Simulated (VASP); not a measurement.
# NaAl2O3 (P4mm) in VASP: a series of runs, part 2 of 2

VASP 6.6.1. Earlier steps stand in the parts before.

## 4. Single point, PBE, collinear spin, ferromagnetic start

Contents of INCAR:

```
SYSTEM = NaAl2O3
ALGO = Normal ; EDIFF = 1E-6
ENCUT = 600 ; GGA = PE
GGA_COMPAT = .FALSE. ; ISIF = 2
ISMEAR = 0 ; ISPIN = 2
LASPH = .TRUE. ; LCHARG = .FALSE.
LORBIT = 11 ; LREAL = .FALSE.
LWAVE = .FALSE. ; MAGMOM = 0 0 0 1 1 1
NBANDS = 28 ; NELM = 200
PREC = Accurate ; SIGMA = 0.1
```

Contents of KPOINTS:

```
k-points
0
G
  6 6 4
  0 0 0
```

Contents of POSCAR:

```
NaAl2O3
1.0
    3.5189924053      0.0000000000      0.0000000000
    0.0000000000      3.5189924053      0.0000000000
    0.0000000000      0.0000000000      6.5786633625
Na Al O
1 2 3
Direct
    0.5000000000      0.5000000000      0.5160860090
    0.5000000000      0.5000000000      0.0644771588
    0.0000000000      0.0000000000      0.8316795908
    0.0000000000      0.0000000000      0.5765925441
    0.0000000000      0.5000000000      0.9534932537
    0.5000000000      0.0000000000      0.9534932537
```

Run with:

```bash
$ cat potpaw_PBE.64/Na_pv/POTCAR potpaw_PBE.64/Al/POTCAR potpaw_PBE.64/O/POTCAR > POTCAR
$ mpirun -np 1 vasp_std > vasp.out
```

It took 95 s on 1 thread of Oxide Virtual Turin-like, shared host; peak memory 0.27 GiB.

The run converged. Its results:

```yaml
Free_energy: -36.2233 eV
Pressure: 2.7 GPa
Largest_force: 0.429 eV/Å
Net_moment: 0.95 μB per cell
Site_moments: Na +0.02; Al +0.18, +0.00; O +0.04, +0.05 (each value once) μB
Valence_electrons_inside_the_program's_atomic_spheres: Na 6.04; Al 0.72, 0.77; O 5.02, 5.17 (each value once)
```

Forces on the atoms (eV/Å):
```
Na   0.000  0.000 -0.075
Al   0.000  0.000 -0.002
Al   0.000  0.000  0.429
O    0.000  0.000 -0.150
O    0.000  0.000 -0.101
O    0.000  0.000 -0.101
```

Stress tensor (GPa, compression positive):
```
0.88 0.00 0.00
0.00 0.88 0.00
0.00 0.00 6.32
```

Levels at points of the mesh, in eV from the Fermi level:
Spin up:
| k point | band 13 | band 14 | band 15 | band 16 | band 17 | band 18 | band 19 | band 20 |
| --- | --- | --- | --- | --- | --- | --- | --- | --- |
| (0.00, 0.00, 0.00) | -2.99 | -1.89 | -1.58 | -1.58 | 3.36 | 3.99 | 5.16 | 6.80 |
| (0.50, 0.00, 0.00) | -2.89 | -2.78 | -1.52 | -0.10 | 2.81 | 5.00 | 6.54 | 7.92 |
| (0.50, 0.50, 0.00) | -2.90 | -2.40 | -2.40 | -0.02 | 4.58 | 4.58 | 4.74 | 5.55 |
| (0.00, 0.00, 0.50) | -3.66 | -1.59 | -1.59 | -0.86 | 2.34 | 3.96 | 6.29 | 7.01 |
| (0.50, 0.00, 0.50) | -2.90 | -2.63 | -1.53 | -0.36 | 3.16 | 4.99 | 5.99 | 8.18 |
| (0.50, 0.50, 0.50) | -2.84 | -2.31 | -2.31 | -0.13 | 4.18 | 4.18 | 4.99 | 5.25 |
Spin down:
```csv
k point,band 13,band 14,band 15,band 16,band 17,band 18
"(0.00, 0.00, 0.00)",-2.92,-1.52,-1.52,-0.56,3.54,4.32
"(0.50, 0.00, 0.00)",-2.74,-2.71,-1.46,1.74,3.55,5.08
"(0.50, 0.50, 0.00)",-2.83,-2.33,-2.33,2.03,4.97,5.65
"(0.00, 0.00, 0.50)",-3.35,-1.53,-1.53,0.45,2.49,3.98
"(0.50, 0.00, 0.50)",-2.81,-2.58,-1.47,1.54,3.97,5.08
"(0.50, 0.50, 0.50)",-2.77,-2.26,-2.26,1.81,5.16,5.16
```

Caveat: the stress differs along the axes, from 1 to 6 GPa; a moment this small can come from the mesh or the smearing.

## 5. Single point, r2SCAN

This run uses another cell than the first one, of 15.59 Å³/atom.

Contents of POSCAR:

```
NaAl2O3
1.0
    3.4862737099      0.0000000000      0.0000000000
    0.0000000000      3.4862737099      0.0000000000
    0.0000000000      0.0000000000      7.6968721416
Na Al O
1 2 3
Direct
    0.5000000000      0.5000000000      0.5269810594
    0.5000000000      0.5000000000      0.0393079377
    0.0000000000      0.0000000000      0.8321833966
    0.0000000000      0.0000000000      0.6130763889
    0.0000000000      0.5000000000      0.9421365138
    0.5000000000      0.0000000000      0.9421365138
```

Contents of INCAR.step1:

```
PREC = Accurate ; ENCUT = 660
ISMEAR = 0 ; SIGMA = 0.1
LREAL = F ; LASPH = T
NELM = 120 ; NBANDS = 24
GGA = PE ; ALGO = Normal
EDIFF = 1E-5 ; LWAVE = T
LCHARG = F ; GGA_COMPAT = F
```

Contents of INCAR.step2:

```
PREC = Accurate ; ENCUT = 660
EDIFF = 1E-6 ; ISMEAR = 0
SIGMA = 0.1 ; LREAL = F
LASPH = T ; NELM = 120
ALGO = Normal ; ISIF = 2
LWAVE = F ; LCHARG = F
METAGGA = R2SCAN ; LMIXTAU = T
NBANDS = 24 ; ISTART = 1
GGA_COMPAT = F
```

Contents of KPOINTS:

```
regular mesh
0
Gamma
  10 10 4
```

Potentials or basis: VASP PAW PBE potentials, release 64 (Na_pv, Al, O).

Run with:

```bash
$ cat potpaw_PBE.64/Na_pv/POTCAR potpaw_PBE.64/Al/POTCAR potpaw_PBE.64/O/POTCAR > POTCAR
$ cp INCAR.step1 INCAR
$ mpirun -np 1 vasp_std > vasp.out
$ cp INCAR.step2 INCAR
$ mpirun -np 1 vasp_std > vasp.out
```

OUTCAR:

```text
PREC = Accurate
   ENCUT = 660
   EDIFF = 1E-6
   ISMEAR = 0
   LREAL = F
   LASPH = T
   NELM = 120
   ISIF = 2
   METAGGA = R2SCAN
   ISTART = 1

 ion  position               nearest neighbor table
   1  0.500  0.500  0.527-
   2  0.500  0.500  0.039-   5 1.90   6 1.90   6 1.90   5 1.90   3 2.94   3 2.94   3 2.94   3 2.94

   3  0.000  0.000  0.832-   4 1.69   5 1.94   6 1.94   5 1.94   6 1.94   2 2.94   2 2.94   2 2.94
                             2 2.94
   4  0.000  0.000  0.613-   3 1.69
   5  0.000  0.500  0.942-   2 1.90   2 1.90   3 1.94   3 1.94
   6  0.500  0.000  0.942-   2 1.90   2 1.90   3 1.94   3 1.94

  LATTYP: Found a simple tetragonal cell.
 ALAT       =     3.4862737099
 C/A-ratio  =     2.2077647317

  Lattice vectors:

 A1 = (   3.4862737099,   0.0000000000,   0.0000000000)
 A2 = (   0.0000000000,   3.4862737099,   0.0000000000)
 A3 = (   0.0000000000,   0.0000000000,   7.6968721416)

Analysis of symmetry for initial positions (statically):
=====================================================================
 Subroutine PRICEL returns:
[... 176 lines left out ...]
  free energy    TOTEN  =       -48.94062942 eV

  energy without entropy =      -48.93389429  energy(sigma->0) =      -48.93726186

 E-fermi :   3.0250     XC(G=0):  -8.9386

 val. band max:        3.0224977836   @ k =   0.4000   0.0000   0.0000
 cond. band min:       3.0440187530   @ k =   0.4000   0.1000   0.5000
 fundamental gap:      0.0215209694
 Fermi energy:         3.0250459657

 k-point     1 :       0.0000    0.0000    0.0000
  band No.  band energies     occupation
      1     -20.8512      2.00000
      2     -20.6955      2.00000
      3     -20.6955      2.00000
      4     -20.4514      2.00000
      5     -17.6615      2.00000
      6     -14.8624      2.00000
[... 637 lines left out ...]
     23      12.1573      0.00000
     24      13.7160      0.00000

 [... further k-points ...]
[... 5 lines left out ...]
  --------------------------------------------------------------------------------------
  -------------------------------------------------------------------------------------
  Total       -2.4723419     -2.4723419     -1.6241019      0.0000000      0.0000000      0.0000000
  in kB      -42.3430253    -42.3430253    -27.8154837      0.0000000      0.0000000      0.0000000
  external PRESSURE =     -37.5005115 kB  Pullay stress =       0.0000000 kB

 VOLUME and BASIS-vectors are now :
 -----------------------------------------------------------------------------
  energy-cutoff  :      660.00
  volume of cell :       93.55
      direct lattice vectors                 reciprocal lattice vectors
     3.486273710  0.000000000  0.000000000     0.286839211  0.000000000  0.000000000
     0.000000000  3.486273710  0.000000000     0.000000000  0.286839211  0.000000000
     0.000000000  0.000000000  7.696872142     0.000000000  0.000000000  0.129922907

 POSITION                                       TOTAL-FORCE (eV/Angst)
 -----------------------------------------------------------------------------------
      1.74314      1.74314      4.05611         0.000000      0.000000      0.061005
      1.74314      1.74314      0.30255         0.000000      0.000000     -0.409889
      0.00000      0.00000      6.40521         0.000000     -0.000000      0.112586
      0.00000      0.00000      4.71877         0.000000     -0.000000      0.354789
      0.00000      1.74314      7.25150         0.000000     -0.000000     -0.059246
      1.74314      0.00000      7.25150         0.000000     -0.000000     -0.059246
 -----------------------------------------------------------------------------------
    total drift:                                0.000000      0.000000      0.018427

  FREE ENERGIE OF THE ION-ELECTRON SYSTEM (eV)
  ---------------------------------------------------
  free  energy   TOTEN  =       -48.9406294185 eV

  energy  without entropy=      -48.9338942949  energy(sigma->0) =      -48.93726186
```

OSZICAR.step1:

```text
N       E                     dE             d eps       ncg     rms          rms(c)
DAV:   1     0.283669898016E+03    0.28367E+03   -0.16591E+04  3024   0.147E+03
DAV:   2    -0.131580221600E+02   -0.29683E+03   -0.26938E+03  3544   0.373E+02
DAV:   3    -0.423006806073E+02   -0.29143E+02   -0.28802E+02  3936   0.115E+02
DAV:   4    -0.430079366736E+02   -0.70726E+00   -0.70632E+00  3552   0.202E+01
DAV:   5    -0.430263231775E+02   -0.18387E-01   -0.18384E-01  3976   0.318E+00    0.141E+01
DAV:   6    -0.366419204903E+02    0.63844E+01   -0.21325E+01  4008   0.337E+01    0.512E+00
DAV:   7    -0.365078072391E+02    0.13411E+00   -0.10606E+00  3928   0.541E+00    0.282E+00
DAV:   8    -0.363901355134E+02    0.11767E+00   -0.17595E-01  3848   0.305E+00    0.685E-01
DAV:   9    -0.363804261599E+02    0.97094E-02   -0.39525E-02  4256   0.123E+00    0.282E-01
DAV:  10    -0.363817892713E+02   -0.13631E-02   -0.51456E-03  3656   0.419E-01    0.101E-01
DAV:  11    -0.363819510520E+02   -0.16178E-03   -0.86594E-04  3848   0.176E-01    0.326E-02
DAV:  12    -0.363819923842E+02   -0.41332E-04   -0.26138E-04  3768   0.971E-02    0.196E-02
DAV:  13    -0.363820057837E+02   -0.13399E-04   -0.41786E-05  3576   0.400E-02    0.801E-03
DAV:  14    -0.363820090349E+02   -0.32512E-05   -0.46530E-06  2576   0.147E-02
   1 F= -.36382009E+02 E0= -.36378310E+02  d E =-.739900E-02
```

Run time: 12 min. Hardware: 1 thread of Oxide Virtual Turin-like, shared host; peak memory 0.32 GiB.

Results:

- Free energy: -48.9406 eV
- Pressure: -3.8 GPa
- Largest force: 0.410 eV/Å
- Band gap on the k mesh: zero (an odd number of electrons rules out a gap without spin polarisation)

Forces in eV/Å, atoms in the order of the input:
```
Na   0.000  0.000  0.061
Al   0.000  0.000 -0.410
Al   0.000  0.000  0.113
O    0.000  0.000  0.355
O    0.000  0.000 -0.059
O    0.000  0.000 -0.059
```

Caveat: the cell stands under tension; the PAW data sets were made with another functional, which shifts forces and pressure a little; an odd number of electrons without spin polarisation forces a metal; a magnetic or distorted state may lie lower.

## 6. Single point, PBE

Contents of INCAR:

```
SYSTEM = NaAl2O3
ALGO = Normal
EDIFF = 1E-6
ENCUT = 600
GGA = PE
GGA_COMPAT = .False.
ISIF = 2
ISMEAR = 0
LASPH = .True.
LCHARG = .False.
LREAL = .False.
LWAVE = .False.
NBANDS = 43
NELM = 120
PREC = Accurate
SIGMA = 0.2
```

Contents of KPOINTS:

```
k-points
0
Gamma
  6 4 4
  0 0 0
```

Contents of POSCAR:

```
NaAl2O3
1.0
    3.4862737099      0.0000000000      0.0000000000
    0.0000000000      6.9725474198      0.0000000000
    0.0000000000      0.0000000000      7.6968721416
Na Al O
2 4 6
Direct
    0.5000000000      0.2500000000      0.5269810594
    0.5000000000      0.7500000000      0.5269810594
    0.5000000000      0.2500000000      0.0393079377
    0.5000000000      0.7500000000      0.0393079377
    0.0000000000      0.0000000000      0.8321833966
    0.0000000000      0.5000000000      0.8321833966
    1.0000000000      0.0000000000      0.6130763889
    1.0000000000      0.5000000000      0.6130763889
    0.0000000000      0.2500000000      0.9421365138
    0.0000000000      0.7500000000      0.9421365138
    0.5000000000      0.0000000000      0.9421365138
    0.5000000000      0.5000000000      0.9421365138
```

Potentials or basis: VASP PAW PBE potentials, release 64 (Na_pv, Al, O).

Run with:

```bash
$ cat potpaw_PBE.64/Na_pv/POTCAR potpaw_PBE.64/Al/POTCAR potpaw_PBE.64/O/POTCAR > POTCAR
$ mpirun -np 1 vasp_std > vasp.out
```

OUTCAR:

```text
SYSTEM = NaAl2O3
   EDIFF = 1E-6
   ENCUT = 600
   GGA = PE
   ISIF = 2
   ISMEAR = 0
   LASPH = .True.
   LREAL = .False.
   NELM = 120
   PREC = Accurate

 ion  position               nearest neighbor table
   1  0.500  0.250  0.527-
   2  0.500  0.750  0.527-
   3  0.500  0.250  0.039-   9 1.90  11 1.90  12 1.90   9 1.90   5 2.94   5 2.94   6 2.94   6 2.94

   4  0.500  0.750  0.039-  10 1.90  11 1.90  12 1.90  10 1.90   5 2.94   5 2.94   6 2.94   6 2.94

   5  0.000  0.000  0.832-   7 1.69   9 1.94  10 1.94  11 1.94  11 1.94   4 2.94   3 2.94   4 2.94
                             3 2.94
[... 1349 lines left out ...]
 -----------------------------------------------------------------------------
  energy-cutoff  :      600.00
  volume of cell :      187.10
      direct lattice vectors                 reciprocal lattice vectors
     3.486273710  0.000000000  0.000000000     0.286839211  0.000000000  0.000000000
     0.000000000  6.972547420  0.000000000     0.000000000  0.143419605  0.000000000
     0.000000000  0.000000000  7.696872142     0.000000000  0.000000000  0.129922907

 POSITION                                       TOTAL-FORCE (eV/Angst)
 -----------------------------------------------------------------------------------
      1.74314      1.74314      4.05611         0.000000     -0.000000     -0.005636
      1.74314      5.22941      4.05611         0.000000     -0.000000     -0.005636
      1.74314      1.74314      0.30255        -0.000000     -0.000000      0.014985
      1.74314      5.22941      0.30255        -0.000000     -0.000000      0.014985
      0.00000      0.00000      6.40521        -0.000000     -0.000000      0.079195
      0.00000      3.48627      6.40521        -0.000000     -0.000000      0.079195
      0.00000      0.00000      4.71877        -0.000000      0.000000     -0.067346
      0.00000      3.48627      4.71877        -0.000000      0.000000     -0.067346
      0.00000      1.74314      7.25150        -0.000000     -0.000000     -0.002362
      0.00000      5.22941      7.25150        -0.000000     -0.000000     -0.002362
      1.74314      0.00000      7.25150        -0.000000     -0.000000     -0.018837
      1.74314      3.48627      7.25150        -0.000000     -0.000000     -0.018837
 -----------------------------------------------------------------------------------
    total drift:                                0.000000      0.000000      0.003251

  FREE ENERGIE OF THE ION-ELECTRON SYSTEM (eV)
  ---------------------------------------------------
  free  energy   TOTEN  =       -72.7656416081 eV

  energy  without entropy=      -72.7090897818  energy(sigma->0) =      -72.73736569
```

OSZICAR:

```text
N       E                     dE             d eps       ncg     rms          rms(c)
DAV:   1     0.594427387372E+03    0.59443E+03   -0.31780E+04  3096   0.156E+03
DAV:   2    -0.207561393508E+01   -0.59650E+03   -0.55528E+03  3547   0.379E+02
DAV:   3    -0.827642632232E+02   -0.80689E+02   -0.79325E+02  3705   0.151E+02
DAV:   4    -0.859506443133E+02   -0.31864E+01   -0.31667E+01  3752   0.334E+01
DAV:   5    -0.860481040392E+02   -0.97460E-01   -0.97316E-01  3736   0.580E+00    0.199E+01
DAV:   6    -0.731738393272E+02    0.12874E+02   -0.49360E+01  3814   0.372E+01    0.707E+00
DAV:   7    -0.730095415628E+02    0.16430E+00   -0.29497E+00  3764   0.730E+00    0.400E+00
DAV:   8    -0.727847251353E+02    0.22482E+00   -0.49682E-01  3618   0.359E+00    0.930E-01
DAV:   9    -0.727632528348E+02    0.21472E-01   -0.12639E-01  4056   0.153E+00    0.485E-01
DAV:  10    -0.727642534005E+02   -0.10006E-02   -0.11808E-02  3405   0.454E-01    0.308E-01
DAV:  11    -0.727655343572E+02   -0.12810E-02   -0.63362E-03  3506   0.341E-01    0.649E-02
DAV:  12    -0.727655893004E+02   -0.54943E-04   -0.37498E-04  3825   0.960E-02    0.218E-02
DAV:  13    -0.727656354278E+02   -0.46127E-04   -0.12788E-04  3396   0.466E-02    0.153E-02
DAV:  14    -0.727656419007E+02   -0.64728E-05   -0.36728E-05  3468   0.279E-02    0.767E-03
DAV:  15    -0.727656416081E+02    0.29254E-06   -0.73371E-06  2997   0.115E-02
   1 F= -.72765642E+02 E0= -.72737366E+02  d E =-.565518E-01
```

stdout:

```text
POSCAR found type information on POSCAR NaAlO
 POSCAR found :  3 types and      12 ions
 scaLAPACK will be used
 LDA part: xc-table for (Slater+PW92), standard interpolation
 POSCAR, INCAR and KPOINTS ok, starting setup
 FFT: planning ... GRIDC
 FFT: planning ... GRID_SOFT
 FFT: planning ... GRID
 WAVECAR not read
 entering main loop
```

Run time: 6.6 min. Hardware: 1 thread of Oxide Virtual Turin-like, shared host; peak memory 0.43 GiB.

Results:

- Free energy: -72.7656 eV
- Pressure: -0.1 GPa
- Largest force: 0.079 eV/Å
- Band gap on the k mesh: zero (bands 31 and 32 overlap by 1.17 eV)

Forces in eV/Å, atoms in the order of the input:
```
Na   0.000  0.000 -0.006
Na   0.000  0.000 -0.006
Al   0.000  0.000  0.015
Al   0.000  0.000  0.015
Al   0.000  0.000  0.079
Al   0.000  0.000  0.079
O    0.000  0.000 -0.067
O    0.000  0.000 -0.067
O    0.000  0.000 -0.002
O    0.000  0.000 -0.002
O    0.000  0.000 -0.019
O    0.000  0.000 -0.019
```

Levels at points of the mesh, in eV from the Fermi level:
| k point | band 28 | band 29 | band 30 | band 31 | band 32 | band 33 | band 34 | band 35 |
| --- | --- | --- | --- | --- | --- | --- | --- | --- |
| (0.00, 0.00, 0.00) | -1.55 | -1.33 | -1.33 | -1.24 | 0.30 | 2.67 | 3.22 | 3.89 |
| (0.50, 0.00, 0.00) | -2.19 | -2.19 | -1.24 | 0.30 | 0.72 | 2.67 | 4.68 | 4.69 |
| (0.00, 0.50, 0.00) | -2.12 | -1.28 | -1.28 | -0.67 | -0.67 | 3.94 | 3.94 | 4.40 |
| (0.50, 0.50, 0.00) | -2.40 | -1.76 | -1.76 | 0.50 | 0.50 | 3.32 | 3.32 | 4.82 |
| (0.00, 0.00, 0.50) | -1.33 | -1.33 | -1.24 | -0.97 | 0.18 | 2.08 | 2.85 | 4.09 |
| (0.50, 0.00, 0.50) | -2.17 | -2.17 | -1.24 | 0.18 | 0.68 | 2.85 | 4.48 | 4.48 |
| (0.00, 0.50, 0.50) | -2.03 | -1.28 | -1.28 | -0.51 | -0.51 | 3.33 | 3.33 | 4.45 |
| (0.50, 0.50, 0.50) | -2.35 | -1.75 | -1.75 | 0.43 | 0.43 | 3.29 | 3.29 | 4.75 |

## 7. Overview

```tsv
task	level	spin	cell	k mesh	cutoff (eV)	smearing	gap on the mesh (eV)	pressure (GPa)	largest force (eV/Å)
single point	PBE	off	a = 3.519, b = 3.519, c = 6.579 Å, 6 atoms, atomic positions A	6 × 6 × 4	600	gaussian 0.1 eV	none	2.4	0.30
relaxation of cell and atoms	PBE	off	relaxed from a = 3.489, b = 3.489, c = 7.590 Å, 6 atoms, atomic positions B	10 × 10 × 4	600	gaussian 0.1 eV	none	0.0	0.01
single point	PBE	collinear, ferromagnetic start	a = 3.519, b = 3.519, c = 6.579 Å, 6 atoms, atomic positions A	6 × 6 × 4	600	gaussian 0.1 eV	none	2.7	0.43
single point	r2SCAN	off	a = 3.486, b = 3.486, c = 7.697 Å, 6 atoms, atomic positions C	10 × 10 × 4	660	gaussian 0.1 eV	none	-3.8	0.41
single point	PBE	off	a = 3.486, b = 6.973, c = 7.697 Å, 12 atoms, atomic positions D	6 × 4 × 4	600	gaussian 0.2 eV	none	-0.1	0.08
```

Alike in all rows: potentials or basis VASP PAW PBE potentials, release 64 (Na_pv, Al, O).

Caveats: an odd number of electrons without spin polarisation forces a metal (at least some runs); a magnetic or distorted state may lie lower (at least some runs); the stress differs along the axes, from -0 to 8 GPa (at least some runs); the stress differs along the axes, from 1 to 6 GPa (at least some runs); a moment this small can come from the mesh or the smearing (at least some runs); the cell stands under tension (at least some runs); the PAW data sets were made with another functional, which shifts forces and pressure a little (at least some runs).

Absolute energies hang on the potentials; compare differences alone.

The gap in the log of VASP goes by the Fermi energy; the results here count the filled bands.